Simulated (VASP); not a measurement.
# Co (Fm-3m) in VASP: a series of runs

The runs below take Co through single point, with PBE.

Everything below comes from runs of VASP 6.6.1. Logs are shortened: lines on timing, memory, paths and dates and some standing lists are left out, and cuts for length are marked.

## 1. The cell of the first run

The structure is cubic, space group Fm-3m (No. 225). Conventional cell: a = 3.520 Å, b = 3.520 Å, c = 3.520 Å, α = 90.00°, β = 90.00°, γ = 90.00°. Co (site symmetry m-3m) has 12 Co at 2.49 Å within 3.3 Å.

This isn't the form of Co at room conditions, which is hcp.

## 2. Single point, PBE

INCAR reads:

```
ALGO     = Normal         # electronic algorithm
EDIFF    = 1E-6           # SCF threshold, eV
ENCUT    = 520            # plane-wave cutoff, eV
GGA      = PE             # functional
ISIF     = 2              # what is computed and relaxed
ISMEAR   = 0              # smearing method
LASPH    = True           # aspherical terms in the spheres
LCHARG   = False          # write CHGCAR
LREAL    = False          # projectors in reciprocal space
LWAVE    = False          # write WAVECAR
NBANDS   = 10             # bands
NELM     = 60             # most SCF steps
PREC     = Accurate       # precision mode
SIGMA    = 0.05           # smearing width, eV
```

KPOINTS reads:

```
k-points
0
Gamma
  20 20 20
```

POSCAR reads:

```
Co
1.0
    0.0000000000      1.7600388120      1.7600388120
    1.7600388120      0.0000000000      1.7600388120
    1.7600388120      1.7600388120      0.0000000000
Co
1
Direct
    0.0000000000      0.0000000000      0.0000000000
```

Potentials or basis: VASP PAW PBE potentials, release 64 (Co).

Launch:

```sh
$ cat potpaw_PBE.64/Co/POTCAR > POTCAR
$ mpirun -np 1 vasp_std > vasp.out
```

OUTCAR:

```text
EDIFF = 1E-6
   ENCUT = 520
   GGA = PE
   ISIF = 2
   ISMEAR = 0
   LASPH = True
   LREAL = False
   NELM = 60
   PREC = Accurate

 ion  position               nearest neighbor table
   1  0.000  0.000  0.000-

  LATTYP: Found a face centered cubic cell.
 ALAT       =     3.5200776240

  Lattice vectors:

 A1 = (   0.0000000000,   1.7600388120,   1.7600388120)
 A2 = (   1.7600388120,   0.0000000000,   1.7600388120)
 A3 = (   1.7600388120,   1.7600388120,   0.0000000000)

Analysis of symmetry for initial positions (statically):
=====================================================================
 Subroutine PRICEL returns:
 Original cell was already a primitive cell.

 Routine SETGRP: Setting up the symmetry group for a
 face centered cubic supercell.

 Subroutine GETGRP returns: Found 48 space group operations
 (whereof 48 operations were pure point group operations)
 out of a pool of 48 trial point group operations.

The static configuration has the point symmetry O_h .

Analysis of symmetry for dynamics (positions and initial velocities):
=====================================================================
 Subroutine PRICEL returns:
 Original cell was already a primitive cell.

 Routine SETGRP: Setting up the symmetry group for a
 face centered cubic supercell.

 Subroutine GETGRP returns: Found 48 space group operations
 (whereof 48 operations were pure point group operations)
 out of a pool of 48 trial point group operations.

The dynamic configuration has the point symmetry O_h .

 Subroutine INISYM returns: Found 48 space group operations
 (whereof 48 operations are pure point group operations),
 and found     1 'primitive' translations

----------------------------------------------------------------------------------------

                                     Primitive cell

  volume of cell :      10.9043

  direct lattice vectors                    reciprocal lattice vectors
     0.000000000  1.760038812  1.760038812    -0.284084644  0.284084644  0.284084644
     1.760038812  0.000000000  1.760038812     0.284084644 -0.284084644  0.284084644
     1.760038812  1.760038812  0.000000000     0.284084644  0.284084644 -0.284084644

  length of vectors
     2.489070758  2.489070758  2.489070758     0.492049038  0.492049038  0.492049038

  position of ions in fractional coordinates (direct lattice)
     0.000000000  0.000000000  0.000000000

  ion indices of the primitive-cell ions
[... 78 lines left out ...]
   IBRION =     -1    ionic relax: 0-MD 1-quasi-New 2-CG
   NFREE  =      0    steps in history (QN), initial steepest desc. (CG)
   ISIF   =      2    stress and relaxation
   ISYM   =      2    0-nonsym 1-usesym 2-fastsym
   POTIM  = 0.5000    time-step for ionic-motion
   TEBEG  =    0.0;   TEEND  =   0.0 temperature during run
   PSTRESS=    0.0 pullay stress
   NELECT =       9.0000    total number of electrons
   NUPDOWN=      -1.0000    fix difference up-down
   EMIN   =  10.00;   EMAX   =-10.00  energy-range for DOS
   EFERMI =   0.00;   METHOD = LEGACY
   ISMEAR =     0;   SIGMA  =   0.05  broadening in eV -4-tet -1-fermi 0-gaus
   EFERMI_NEDOS =   21; number of points for ismear=-14 and -15
   IALGO  =     38    algorithm
   IMIX   =      4    mixing-type and parameters
     AMIX     =   0.40;   BMIX     =  1.00
     AMIX_MAG =   1.60;   BMIX_MAG =  1.00
  volume/ion in A,a.u.               =      10.90        73.59
  Fermi-wavevector in a.u.,A,eV,Ry     =   1.535642  2.901943 32.085225  2.358198
  Thomas-Fermi vector in A             =   2.642402
   LORBIT       =      0    0 simple, 1 ext, 2 COOP (PROOUT), +10 PAW based schemes
   GGA     = PE    functional components
   LHFCALC =     F    Hartree Fock is set to
   AEXX    =    0.0000 exact exchange contribution
   IVDW    =     0    specifies the selected vdW correction
   LEPSILON=     F    determine dielectric tensor
   LRPA    =     F    only Hartree local field effects (RPA)
 non-spin polarized calculation
 Gauss-broadening in eV      SIGMA  =   0.05
  energy-cutoff  :      520.00
  volume of cell :       10.90
 maximum number of plane-waves:       305
   NGX =  9   NGY =  9   NGZ =  9

 number of electron       8.9999997 magnetization

 Free energy of the ion-electron system (eV)
  ---------------------------------------------------
  ext. energy  EPLUGINS =         0.00000000
  ---------------------------------------------------
  free energy    TOTEN  =        -6.81405658 eV

  energy without entropy =       -6.81137897  energy(sigma->0) =       -6.81271777

 E-fermi :  10.0198     XC(G=0): -13.3926

 val. band max:       10.0167543222   @ k =   0.3000   0.3000   0.0000
 cond. band min:      10.0207030560   @ k =   0.5000   0.4000   0.1000
 fundamental gap:      0.0039487338
 Fermi energy:        10.0197658598

 k-point     1 :       0.0000    0.0000    0.0000
  band No.  band energies     occupation
      1       1.2928      2.00000
      2       8.2470      2.00000
      3       8.2470      2.00000
      4       8.2470      2.00000
      5       9.4884      2.00000
      6       9.4884      2.00000
      7      33.0974      0.00000
      8      37.6617      0.00000
      9      37.6617      0.00000
     10      37.6617      0.00000
[... 287 lines left out ...]
 k-point    24 :      -0.3500    0.0500    0.0000
  band No.  band energies     occupation
      1       5.1330      2.00000
      2       8.2690      2.00000
      3       8.3249      2.00000
      4       8.3372      2.00000
      5       9.9370      1.98080
      6      10.3031      0.00000
      7      19.9970      0.00000
      8      31.5966      0.00000
      9      34.2762      0.00000
     10      36.5207      0.00000

 [... further k-points ...]

------------------------ aborting loop because EDIFF is reached ----------------------------------------

  FORCE on cell =-STRESS in cart. coord.  units (eV):
  Direction    XX          YY          ZZ          XY          YZ          ZX
  --------------------------------------------------------------------------------------
  -------------------------------------------------------------------------------------
  Total       -0.8985727     -0.8985727     -0.8985727     -0.0000000     -0.0000000      0.0000000
  in kB     -132.0283075   -132.0283075   -132.0283075     -0.0000000     -0.0000000      0.0000000
  external PRESSURE =    -132.0283075 kB  Pullay stress =       0.0000000 kB

 VOLUME and BASIS-vectors are now :
 -----------------------------------------------------------------------------
  energy-cutoff  :      520.00
  volume of cell :       10.90
      direct lattice vectors                 reciprocal lattice vectors
     0.000000000  1.760038812  1.760038812    -0.284084644  0.284084644  0.284084644
     1.760038812  0.000000000  1.760038812     0.284084644 -0.284084644  0.284084644
     1.760038812  1.760038812  0.000000000     0.284084644  0.284084644 -0.284084644

 POSITION                                       TOTAL-FORCE (eV/Angst)
 -----------------------------------------------------------------------------------
      0.00000      0.00000      0.00000         0.000000      0.000000      0.000000
 -----------------------------------------------------------------------------------
    total drift:                                0.000000      0.000000      0.000000

  FREE ENERGIE OF THE ION-ELECTRON SYSTEM (eV)
  ---------------------------------------------------
  free  energy   TOTEN  =        -6.8140565776 eV

  energy  without entropy=       -6.8113789657  energy(sigma->0) =       -6.81271777
```

OSZICAR:

```text
N       E                     dE             d eps       ncg     rms          rms(c)
DAV:   1     0.219801638533E+02    0.21980E+02   -0.41687E+03  5162   0.105E+03
DAV:   2    -0.743638494491E+01   -0.29417E+02   -0.28123E+02  5224   0.151E+02
DAV:   3    -0.812735849068E+01   -0.69097E+00   -0.68725E+00  5718   0.291E+01
DAV:   4    -0.813601258194E+01   -0.86541E-02   -0.86519E-02  5908   0.289E+00
DAV:   5    -0.813626169910E+01   -0.24912E-03   -0.24911E-03  6026   0.442E-01    0.100E+01
DAV:   6    -0.709996929128E+01    0.10363E+01   -0.16772E+01  5594   0.595E+01    0.405E+00
DAV:   7    -0.683297132902E+01    0.26700E+00   -0.22493E+00  5644   0.205E+01    0.114E+00
DAV:   8    -0.681717377571E+01    0.15798E-01   -0.23124E-02  7528   0.162E+00    0.400E-01
DAV:   9    -0.681404891992E+01    0.31249E-02   -0.35545E-03  7488   0.423E-01    0.739E-02
DAV:  10    -0.681405888254E+01   -0.99626E-05   -0.17378E-05  5482   0.565E-02    0.362E-02
DAV:  11    -0.681405640086E+01    0.24817E-05   -0.39897E-07  3582   0.610E-03    0.267E-03
DAV:  12    -0.681405657758E+01   -0.17671E-06   -0.51022E-08  2668   0.273E-03
   1 F= -.68140566E+01 E0= -.68127178E+01  d E =-.267761E-02
```

stdout:

```text
POSCAR found type information on POSCAR Co
 POSCAR found :  1 types and       1 ions
 scaLAPACK will be used
 LDA part: xc-table for (Slater+PW92), standard interpolation
 POSCAR, INCAR and KPOINTS ok, starting setup
 FFT: planning ... GRIDC
 FFT: planning ... GRID_SOFT
 FFT: planning ... GRID
 WAVECAR not read
 entering main loop
```

Run time: 45 s. Hardware: 1 thread of Intel Xeon 8259CL, shared host; peak memory 0.15 GiB.

Results:

| Quantity | Value |
| --- | --- |
| Free energy | -6.8141 eV |
| Pressure | -13.2 GPa |
| Band gap on the k mesh | zero (an odd number of electrons rules out a gap without spin polarisation) |

Levels at points of the mesh, in eV from the Fermi level:
| k point | band 1 | band 2 | band 3 | band 4 | band 5 | band 6 | band 7 | band 8 | band 9 |
| --- | --- | --- | --- | --- | --- | --- | --- | --- | --- |
| (0.00, 0.00, 0.00) | -8.73 | -1.77 | -1.77 | -1.77 | -0.53 | -0.53 | 23.08 | 27.64 | 27.64 |
| (0.50, 0.00, 0.00) | -4.53 | -1.83 | -1.83 | -0.05 | 0.30 | 0.30 | 6.75 | 21.68 | 25.20 |
| (0.50, 0.50, 0.00) | -4.45 | -3.83 | 0.29 | 0.51 | 0.51 | 2.75 | 10.17 | 15.17 | 15.17 |

Caveat: the cell stands under tension; the run has no spin polarisation. Spin polarisation is off, so any magnetic state and its effect on volume and gap are missing.

## 3. Single point, PBE, collinear spin, ferromagnetic start (10.90 Å³/atom)

INCAR reads:

```
ALGO = Normal ; EDIFF = 1E-7
ENCUT = 520 ; GGA = PE
ISIF = 2 ; ISMEAR = 0
ISPIN = 2 ; LASPH = True
LCHARG = True ; LELF = True
LMAXMIX = 4 ; LORBIT = 11
LREAL = False ; LVHAR = True
LWAVE = False ; MAGMOM = 1.88
NBANDS = 14 ; NELM = 150
PREC = Accurate ; SIGMA = 0.05
```

KPOINTS is that of step 2.

POSCAR is that of step 2.

Potentials or basis: VASP PAW PBE potentials, release 64 (Co).

Launch:

```sh
$ cat potpaw_PBE.64/Co/POTCAR > POTCAR
$ mpirun -np 1 vasp_std > vasp.out
```

Wall time 2.5 min (1 thread of Intel Xeon 8259CL, shared host); peak memory 0.18 GiB.

Results (log left out):

* Free energy: -7.0202 eV
* Pressure: -0.7 GPa
* Net moment: 1.64 μB per cell
* Site moments: Co +1.65 μB
* Valence electrons inside the program's atomic spheres: Co 8.26

Levels at points of the mesh, in eV from the Fermi level:
Spin up:
| k point | band 1 | band 2 | band 3 | band 4 | band 5 | band 6 | band 7 | band 8 | band 9 | band 10 |
| --- | --- | --- | --- | --- | --- | --- | --- | --- | --- | --- |
| (0.00, 0.00, 0.00) | -8.99 | -2.71 | -2.71 | -2.71 | -1.69 | -1.69 | 22.99 | 27.30 | 27.30 | 27.30 |
| (0.50, 0.00, 0.00) | -5.19 | -2.85 | -2.85 | -0.79 | -0.79 | -0.29 | 6.08 | 21.56 | 24.80 | 24.80 |
| (0.50, 0.50, 0.00) | -5.28 | -4.64 | -0.91 | -0.53 | -0.53 | 2.50 | 9.51 | 14.83 | 14.83 | 19.87 |
Spin down:
| k point | band 2 | band 3 | band 4 | band 5 | band 6 | band 7 |
| --- | --- | --- | --- | --- | --- | --- |
| (0.00, 0.00, 0.00) | -1.15 | -1.15 | -1.15 | 0.31 | 0.31 | 22.67 |
| (0.50, 0.00, 0.00) | -1.15 | -1.15 | -0.34 | 1.12 | 1.12 | 7.08 |
| (0.50, 0.50, 0.00) | -3.38 | 1.18 | 1.28 | 1.28 | 2.51 | 10.42 |

(Continued in part 2 of 2.)
